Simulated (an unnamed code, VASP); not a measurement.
**CaMg2: VASP beside the unnamed code**

File INCAR:

```
PREC = Accurate
ENCUT = 520
EDIFF = 1E-6
ISMEAR = -1
SIGMA = 0.1
LREAL = False
LASPH = True
NELM = 60
ALGO = Normal
ISIF = 2
LWAVE = False
LCHARG = False
GGA = CA
NBANDS = 23
```

File KPOINTS:

```
regular mesh
0
Gamma
  4 4 4
```

The input POSCAR:

```
CaMg2
1.0
    6.0045540000      0.0000000000      0.0000000000
   -3.0022770000      5.2000960000      0.0000000000
    0.0000000000      0.0000000000      5.5348020000
Ca Mg
2 4
Direct
    0.3333333333      0.6666666667      0.5000000000
    0.6762818738      0.3525637475      0.5000000000
    0.6915410000      0.0000000000      0.0000000000
    0.0000000000      0.6915410000      0.0000000000
    0.3084590000      0.3084590000      0.0000000000
    0.0000000000      0.0000000000      0.5000000000
```

Input for the unnamed code:

```yaml
crystal:
  lattice:
    - [6.004554, 0.0, 0.0]
    - [-3.002277, 5.200096, 0.0]
    - [0.0, 0.0, 5.534802]
  atoms:
    - { symbol: Ca, position: [0.3333333333333333, 0.6666666666666666, 0.5] }
    - { symbol: Ca, position: [0.6762818737705355, 0.352563747541071, 0.5] }
    - { symbol: Mg, position: [0.691541, 0.0, 0.0] }
    - { symbol: Mg, position: [0.0, 0.691541, 0.0] }
    - { symbol: Mg, position: [0.308459, 0.308459, 0.0] }
    - { symbol: Mg, position: [0.0, 0.0, 0.5] }
accuracy: medium
kpoints:
  mp_grid:
    grid: [4, 4, 4]
hamiltonian:
  xc: lda
scf:
  mixing:
    algorithm: broyden
    beta: 0.3
  occupations:
    method: fermi_dirac
    width: 0.1
output:
  forces: true
```

Alike in both runs: task single point; functional LDA; k mesh 4 × 4 × 4; occupations fermi-dirac, width 0.1 eV; no spin polarisation.

|  | VASP | unnamed code |
| --- | --- | --- |
| version | VASP 6.6.1 | unnamed code |
| potentials or method | VASP PAW LDA potentials, release 64 (Ca_sv, Mg) | plane waves, PAW |
| plane-wave cutoff (eV) | 520 | 420 |
| valence electrons in the cell | 28 | 60 |

The unnamed code gave:

- rms of the force components (eV/Å): 0.084

Task: Which values does VASP return?

Result: rms of the force components (eV/Å): 0.085.

LDA's correlation is that of Perdew and Zunger in VASP and of Perdew and Wang (1992) in the unnamed code. Atom by atom the forces differ by 0.001 eV/Å (rms over components). VASP's potentials hold 28 valence electrons a cell and the unnamed code's 60, so a difference there can come from the potentials and not from the codes.
